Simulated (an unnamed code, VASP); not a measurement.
# One calculation of Y, two programs

```
Y
1.0
     3.53927    0.00000    0.00000
    -1.76964    3.06510    0.00000
     0.00000    0.00000    5.52483
Y
2
Direct
  0.33333 0.66667 0.25000
  0.66667 0.33333 0.75000
```

Alike in both runs: task single point; functional LDA; k mesh 10 × 10 × 6; occupations methfessel-paxton of order 1, width 0.1 eV; no spin polarisation.

```csv
,VASP,unnamed code
version,VASP 6.6.1,unnamed code
potentials or method,"VASP PAW LDA potentials, release 64 (Y_sv)","plane waves (420 eV) with PAW, scalar-relativistic"
plane-wave cutoff (eV),520,420
valence electrons in the cell,22,22
```

```csv
,VASP,unnamed code,unnamed code less VASP
pressure (GPa),-0.2,0.0,+0.14
"traceless stress, the component that is largest in VASP (GPa)",-0.45,-0.48,-0.027
```

The unnamed code warns that its potentials were made for another functional, while VASP's fit it. LDA's correlation is that of Perdew and Zunger in VASP and of Perdew and Wang (1992) in the unnamed code.

Cost of the runs:

- unnamed code: 1.2 s of wall time on 2 threads of an Intel Xeon Platinum 8259CL (Skylake/Cascade Lake), started by `dft run input.yaml --threads 2 --pin off --max-ram 5120MiB --backend cpu --events-out ev --progress --plain --runs-dir out`.

Each run was timed once on a shared host, so it is rough. A run may also have computed things that aren't shown. The unnamed code was a development build.
